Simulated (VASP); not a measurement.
# V2O5 (Imm2) in VASP: notebook

The runs below take V2O5 through single point, with PBE.

All numbers are computed with VASP 6.6.1; they aren't measurements. Logs are shortened: lines on timing, memory, paths and dates and some standing lists are left out, and cuts for length are marked.

## (1) The cell of the first run

The structure is orthorhombic, space group Imm2 (No. 44). The conventional cell has a = 6.254 Å, b = 6.620 Å, c = 4.794 Å, α = 90.00°, β = 90.00°, γ = 90.00°. Within 2.3 Å of V (site symmetry mm2) lie 4 O at 1.70 to 1.74 Å. V (site symmetry mm2) has 5 O at 1.59 to 1.95 Å within 2.1 Å. O (site symmetry m) has 2 V at 1.74 to 1.83 Å within 2.3 Å. O (site symmetry m) has 2 V at 1.70 to 1.95 Å within 2.3 Å. O (site symmetry mm2) has 1 V at 1.59 Å within 2.1 Å.

## (2) Single point, PBE

Contents of INCAR:

```
  PREC = Accurate
  ENCUT = 520
  EDIFF = 1E-6
  ISMEAR = 0
  SIGMA = 0.1
  LREAL = F
  LASPH = T
  NELM = 80
  ALGO = Normal
  ISIF = 2
  LWAVE = F
  LCHARG = T
  GGA = PE
  LELF = T
  LVHAR = T
  NBANDS = 37
```

Contents of KPOINTS:

```
Automatic mesh
0
Gamma
  4 4 4
```

Contents of POSCAR:

```
V2O5
1.0
   -3.1269361219      3.3098285855      2.3967722828
    3.1269361219     -3.3098285855      2.3967722828
    3.1269361219      3.3098285855     -2.3967722828
V O
2 5
Direct
    0.5666872254      0.5666872254      0.0000000000
    0.9115952155      0.4115952155      0.5000000000
    0.7811004888      0.5560688901      0.7749684013
    0.5682752434      0.3597308843      0.2085443591
    0.1511865252      0.3597308843      0.7914556409
    0.2429556204      0.7429556204      0.5000000000
    0.7811004888      0.0061320875      0.2250315987
```

Potentials or basis: VASP PAW PBE potentials, release 64 (V_sv, O).

Run with:

```console
$ cat potpaw_PBE.64/V_sv/POTCAR potpaw_PBE.64/O/POTCAR > POTCAR
$ mpirun -np 1 vasp_std > vasp.out
```

OUTCAR:

```text
PREC = Accurate
   ENCUT = 520
   EDIFF = 1E-6
   ISMEAR = 0
   LREAL = F
   LASPH = T
   NELM = 80
   ISIF = 2
   GGA = PE

 ion  position               nearest neighbor table
   1  0.567  0.567  0.000-   5 1.70   4 1.70   3 1.74   7 1.74
   2  0.912  0.412  0.500-   6 1.59   3 1.83   7 1.83   4 1.95   5 1.95
   3  0.781  0.556  0.775-   1 1.74   2 1.83
   4  0.568  0.360  0.209-   1 1.70   2 1.95
   5  0.151  0.360  0.791-   1 1.70   2 1.95
   6  0.243  0.743  0.500-   2 1.59
   7  0.781  0.006  0.225-   1 1.74   2 1.83

  LATTYP: Found a body centered orthorhombic cell.
 ALAT       =     4.7935445656
 B/A-ratio  =     1.3046446441
 C/A-ratio  =     1.3809524623

  Lattice vectors:

 A1 = (   3.1269361219,  -3.3098285855,   2.3967722828)
 A2 = (  -3.1269361219,  -3.3098285855,  -2.3967722828)
 A3 = (   3.1269361219,   3.3098285855,  -2.3967722828)

Analysis of symmetry for initial positions (statically):
=====================================================================
 Subroutine PRICEL returns:
 Original cell was already a primitive cell.

 Routine SETGRP: Setting up the symmetry group for a
 body centered orthorhombic supercell.

 Subroutine GETGRP returns: Found  4 space group operations
 (whereof  4 operations were pure point group operations)
 out of a pool of  8 trial point group operations.

The static configuration has the point symmetry C_2v.

Analysis of symmetry for dynamics (positions and initial velocities):
=====================================================================
 Subroutine PRICEL returns:
 Original cell was already a primitive cell.

 Routine SETGRP: Setting up the symmetry group for a
 body centered orthorhombic supercell.

 Subroutine GETGRP returns: Found  4 space group operations
 (whereof  4 operations were pure point group operations)
 out of a pool of  8 trial point group operations.

The dynamic configuration has the point symmetry C_2v.

 Subroutine INISYM returns: Found  4 space group operations
 (whereof  4 operations are pure point group operations),
 and found     1 'primitive' translations

----------------------------------------------------------------------------------------

                                     Primitive cell

  volume of cell :      99.2228

  direct lattice vectors                    reciprocal lattice vectors
    -3.126936122  3.309828586  2.396772283     0.000000000  0.151065225  0.208613894
     3.126936122 -3.309828586  2.396772283     0.159900932  0.000000000  0.208613894
     3.126936122  3.309828586 -2.396772283     0.159900932  0.151065225  0.000000000

  length of vectors
     5.145601243  5.145601243  5.145601243     0.257566417  0.262846086  0.219975022

  position of ions in fractional coordinates (direct lattice)
     0.566687225  0.566687225  0.000000000
     0.911595216  0.411595216  0.500000000
     0.781100489  0.556068890  0.774968401
     0.568275243  0.359730884  0.208544359
     0.151186525  0.359730884  0.791455641
     0.242955620  0.742955620  0.500000000
     0.781100489  0.006132087  0.225031599

  ion indices of the primitive-cell ions
   primitive index   ion index
                 1           1
                 2           2
                 3           3
                 4           4
                 5           5
                 6           6
                 7           7

----------------------------------------------------------------------------------------

 KPOINTS: Automatic mesh

Automatic generation of k-mesh.
 Grid dimensions read from file:
 generate k-points for:    4    4    4

 Generating k-lattice:

  Cartesian coordinates                     Fractional coordinates (reciprocal lattice)
     0.000000000  0.037766306  0.052153474     0.250000000  0.000000000  0.000000000
     0.039975233  0.000000000  0.052153474     0.000000000  0.250000000 -0.000000000
     0.039975233  0.037766306  0.000000000     0.000000000 -0.000000000  0.250000000

  Length of vectors
     0.064391604  0.065711522  0.054993755

  Shift w.r.t. Gamma in fractional coordinates (k-lattice)
     0.000000000  0.000000000  0.000000000

 Subroutine IBZKPT returns following result:
 ===========================================

 Found     18 irreducible k-points:

 Following reciprocal coordinates:
            Coordinates               Weight
  0.000000  0.000000  0.000000      1.000000
  0.250000  0.000000  0.000000      4.000000
  0.500000  0.000000  0.000000      2.000000
  0.000000  0.250000 -0.000000      4.000000
  0.250000  0.250000  0.000000      8.000000
  0.500000  0.250000  0.000000      8.000000
[... 10 lines left out ...]
 -0.250000 -0.250000  0.250000      2.000000
  0.500000  0.500000  0.500000      1.000000
   k-points           NKPTS =     18   k-points in BZ     NKDIM =     18   number of bands    NBANDS=     37
   number of dos      NEDOS =    301   number of ions     NIONS =      7
   total plane-waves  NPLWV =  64000
   dimension x,y,z NGX =    40 NGY =   40 NGZ =   40
   dimension x,y,z NGXF=    80 NGYF=   80 NGZF=   80
   ions per type =               2   5
   NGX,Y,Z   is equivalent  to a cutoff of  12.92, 12.92, 12.92 a.u.
   NGXF,Y,Z  is equivalent  to a cutoff of  25.85, 25.85, 25.85 a.u.
 SYSTEM =  unknown system
   PREC   = accura    normal or accurate (medium, high low for compatibility)
   ISTART =      0    job   : 0-new  1-cont  2-samecut
   ICHARG =      2    charge: 1-file 2-atom 10-const
   ISPIN  =      1    spin polarized calculation?
   LNONCOLLINEAR =      F non collinear calculations
   LSORBIT =      F    spin-orbit coupling
   LASPH  =      T    aspherical Exc in radial PAW
   ENCUT  =  520.0 eV  38.22 Ry    6.18 a.u.   9.57  9.57  9.57*2*pi/ulx,y,z
   NELM   =     80;   NELMIN=  2; NELMDL= -5     # of ELM steps
   EDIFF  = 0.1E-05   stopping-criterion for ELM
   LREAL  =      F    real-space projection
   EDIFFG = 0.1E-04   stopping-criterion for IOM
   NSW    =      0    number of steps for IOM
   IBRION =     -1    ionic relax: 0-MD 1-quasi-New 2-CG
   NFREE  =      0    steps in history (QN), initial steepest desc. (CG)
   ISIF   =      2    stress and relaxation
   ISYM   =      2    0-nonsym 1-usesym 2-fastsym
   POTIM  = 0.5000    time-step for ionic-motion
   TEBEG  =    0.0;   TEEND  =   0.0 temperature during run
   PSTRESS=    0.0 pullay stress
   NELECT =      56.0000    total number of electrons
   NUPDOWN=      -1.0000    fix difference up-down
   EMIN   =  10.00;   EMAX   =-10.00  energy-range for DOS
   EFERMI =   0.00;   METHOD = LEGACY
   ISMEAR =     0;   SIGMA  =   0.10  broadening in eV -4-tet -1-fermi 0-gaus
   EFERMI_NEDOS =   21; number of points for ismear=-14 and -15
   IALGO  =     38    algorithm
   IMIX   =      4    mixing-type and parameters
     AMIX     =   0.40;   BMIX     =  1.00
     AMIX_MAG =   1.60;   BMIX_MAG =  1.00
  volume/ion in A,a.u.               =      14.17        95.66
  Fermi-wavevector in a.u.,A,eV,Ry     =   1.352904  2.556618 24.903425  1.830350
  Thomas-Fermi vector in A             =   2.480204
   LORBIT       =      0    0 simple, 1 ext, 2 COOP (PROOUT), +10 PAW based schemes
   GGA     = PE    functional components
   LHFCALC =     F    Hartree Fock is set to
   AEXX    =    0.0000 exact exchange contribution
   IVDW    =     0    specifies the selected vdW correction
   LEPSILON=     F    determine dielectric tensor
   LRPA    =     F    only Hartree local field effects (RPA)
 non-spin polarized calculation
 Gauss-broadening in eV      SIGMA  =   0.10
  energy-cutoff  :      520.00
  volume of cell :       99.22
 maximum number of plane-waves:      2690
 NGX is ok and might be reduce to    40
   NGX = 19   NGY = 19   NGZ = 19

 number of electron      55.9999995 magnetization

 Free energy of the ion-electron system (eV)
  ---------------------------------------------------
  ext. energy  EPLUGINS =         0.00000000
  ---------------------------------------------------
  free energy    TOTEN  =       -58.89023485 eV

  energy without entropy =      -58.89023485  energy(sigma->0) =      -58.89023485

 E-fermi :   0.9697     XC(G=0):  -9.2237

 val. band max:        0.3701429482   @ k =   0.0000   0.0000   0.0000
 cond. band min:       1.6208809734   @ k =   0.0000   0.0000   0.0000
 fundamental gap:      1.2507380251
 Fermi energy:         0.9696592230

 k-point     1 :       0.0000    0.0000    0.0000
  band No.  band energies     occupation
      1     -64.1374      2.00000
      2     -63.7948      2.00000
      3     -38.1540      2.00000
      4     -38.0055      2.00000
      5     -37.9538      2.00000
      6     -37.7758      2.00000
[... 29 lines left out ...]
     36       5.6803      0.00000
     37       5.6969      0.00000

 k-point     2 :       0.2500    0.0000    0.0000
  band No.  band energies     occupation
      1     -64.1374      2.00000
      2     -63.7948      2.00000
      3     -38.1545      2.00000
      4     -38.0057      2.00000
      5     -37.9510      2.00000
      6     -37.7750      2.00000
[... 29 lines left out ...]
     36       5.7531      0.00000
     37       6.1371      0.00000

 k-point     3 :       0.5000    0.0000    0.0000
  band No.  band energies     occupation
      1     -64.1374      2.00000
      2     -63.7948      2.00000
      3     -38.1550      2.00000
      4     -38.0060      2.00000
      5     -37.9481      2.00000
      6     -37.7741      2.00000
[... 29 lines left out ...]
     36       5.7857      0.00000
     37       6.4856      0.00000
[... 521 lines left out ...]
 k-point    17 :      -0.2500   -0.2500    0.2500
  band No.  band energies     occupation
      1     -64.1374      2.00000
      2     -63.7948      2.00000
      3     -38.1550      2.00000
      4     -38.0060      2.00000
      5     -37.9546      2.00000
      6     -37.7763      2.00000
[... 29 lines left out ...]
     36       5.7222      0.00000
     37       5.9354      0.00000

 k-point    18 :       0.5000    0.5000    0.5000
  band No.  band energies     occupation
      1     -64.1374      2.00000
      2     -63.7948      2.00000
      3     -38.1541      2.00000
      4     -38.0067      2.00000
      5     -37.9555      2.00000
      6     -37.7760      2.00000
[... 29 lines left out ...]
     36       5.4579      0.00000
     37       5.6395      0.00000

------------------------ aborting loop because EDIFF is reached ----------------------------------------

  FORCE on cell =-STRESS in cart. coord.  units (eV):
  Direction    XX          YY          ZZ          XY          YZ          ZX
  --------------------------------------------------------------------------------------
  -------------------------------------------------------------------------------------
  Total        0.4369379      0.4771973      0.9350198      0.0000000      0.0000000      0.0000000
  in kB        7.0553580      7.7054370     15.0980233      0.0000000      0.0000000      0.0000000
  external PRESSURE =       9.9529394 kB  Pullay stress =       0.0000000 kB

 VOLUME and BASIS-vectors are now :
 -----------------------------------------------------------------------------
  energy-cutoff  :      520.00
  volume of cell :       99.22
      direct lattice vectors                 reciprocal lattice vectors
    -3.126936122  3.309828586  2.396772283     0.000000000  0.151065225  0.208613894
     3.126936122 -3.309828586  2.396772283     0.159900932  0.000000000  0.208613894
     3.126936122  3.309828586 -2.396772283     0.159900932  0.151065225  0.000000000

 POSITION                                       TOTAL-FORCE (eV/Angst)
 -----------------------------------------------------------------------------------
      0.00000      0.00000      2.71644         0.000000      0.000000      0.081670
      0.00000      3.30983      1.97300         0.000000      0.000000     -0.434104
      1.71962      3.30983      1.34747         0.017266     -0.000000      0.018593
      0.00000      1.38049      1.72439         0.000000      0.070034     -0.087642
      3.12694      1.92934     -0.67239        -0.000000     -0.070034     -0.087642
      3.12694     -0.00000      1.16462        -0.000000     -0.000000      0.490531
     -1.71962      3.30983      1.34747        -0.017266     -0.000000      0.018593
 -----------------------------------------------------------------------------------
    total drift:                                0.000001      0.000001      0.000172

  FREE ENERGIE OF THE ION-ELECTRON SYSTEM (eV)
  ---------------------------------------------------
  free  energy   TOTEN  =       -58.8902348454 eV

  energy  without entropy=      -58.8902348454  energy(sigma->0) =      -58.89023485
```

It took 58 s on 1 thread of Intel Xeon Platinum 8488C (Sapphire Rapids), shared host; peak memory 0.26 GiB.

Results:

```yaml
Free_energy: -58.8902 eV
Pressure: 1.0 GPa
Largest_force: 0.491 eV/Å
Band_gap_on_the_k_mesh: 1.25 eV
```

Forces in eV/Å, atoms in the order of the input:
```
V    0.000  0.000  0.082
V    0.000  0.000 -0.434
O    0.017  0.000  0.019
O    0.000  0.070 -0.088
O    0.000 -0.070 -0.088
O    0.000  0.000  0.491
O   -0.017  0.000  0.019
```

[end of part 1 of 2]
